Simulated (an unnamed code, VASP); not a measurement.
One calculation of Pt3Rh, two programs

```xyz
4
Lattice="3.9099 0.0000 0.0000 0.0000 3.9099 0.0000 0.0000 0.0000 3.9099" Properties=species:S:1:pos:R:3 pbc="T T T"
Rh    1.9549    1.9549    1.9549
Pt    1.9549    0.0000    0.0000
Pt    0.0000    1.9549    0.0000
Pt    0.0000    0.0000    1.9549
```

Alike in both runs: task single point; functional LDA; k mesh 7 × 7 × 7; occupations gaussian, width 0.15 eV; no spin polarisation.

|  | VASP | unnamed code |
| --- | --- | --- |
| version | VASP 6.6.1 | unnamed code |
| potentials or method | VASP PAW LDA potentials, release 64 (Rh_pv, Pt), cutoff 500 eV | plane waves, PAW |
| valence electrons in the cell | 45 | 71 |

VASP gave:

- pressure (GPa): -10.3

**Question.** Estimate the unnamed code's values.

**Answer.** Pressure (GPa): -11.0.

LDA's correlation is that of Perdew and Zunger in VASP and of Perdew and Wang (1992) in the unnamed code. VASP's potentials hold 45 valence electrons a cell and the unnamed code's 71, so a difference there can come from the potentials and not from the codes.

Spin-orbit coupling is off throughout.
